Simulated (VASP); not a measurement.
Input of a VASP 6.6.1 run:

File INCAR:

```
PREC = Accurate
ENCUT = 500
EDIFF = 1E-7
ISMEAR = -1
SIGMA = 0.02
LREAL = False
LASPH = True
NELM = 120
ALGO = Normal
ISIF = 3
LWAVE = False
LCHARG = False
LDIPOL = True
IDIPOL = 3
DIPOL = 0.5 0.5 0.500
GGA = PE
IBRION = 2
NSW = 80
EDIFFG = -0.005
GGA_COMPAT = False
NELMIN = 4
NELMDL = -8
LATTICE_CONSTRAINTS = .TRUE. .TRUE. .FALSE.
```

File KPOINTS:

```
Automatic mesh
0
Gamma
  6 6 1
```

Contents of POSCAR:

```
TiTe2
1.0
    4.4512342400      0.0000000000      0.0000000000
   -2.2256171200      3.8548819300      0.0000000000
    0.0000000000      0.0000000000     18.0000000000
Ti Te
1 2
Direct
    0.0000000000      0.0000000000      0.5000000000
    0.3333333333      0.6666666667      0.6004836524
    0.6666666667      0.3333333333      0.3995163476
```

Potentials or basis: VASP PAW PBE potentials, release 64 (Ti_sv, Te).

Launch:

```bash
$ cat potpaw_PBE.64/Ti_sv/POTCAR potpaw_PBE.64/Te/POTCAR > POTCAR
$ mpirun -np 1 vasp_std > vasp.out
```

**Question.** Predict the relaxed cell.

**Answer.** a = 3.782 Å, b = 3.782 Å, c = 18.000 Å, α = 90.00°, β = 90.00°, γ = 120.00°.

**Question.** Predict the space group after relaxing (to 0.1 Å).

**Answer.** P-3m1 (No. 164).

Final structure:
```
Ti Te
1.0
     3.78233    0.00000    0.00000
    -1.89116    3.27559    0.00000
     0.00000    0.00000   18.00000
Ti Te
1 2
Cartesian
  0.0000 0.0000 9.0000
  0.0000 2.1837 10.7235
  1.8912 1.0919 7.2765
```

Caveat: the relaxation moved the vacuum too, so the length across it says nothing of the material.

The PBE cell relaxation behind this (3 atoms in its input) took 3.6 min (wall time) on one MPI rank of AMD EPYC 9R45 (Zen 5). The host was shared with other jobs.
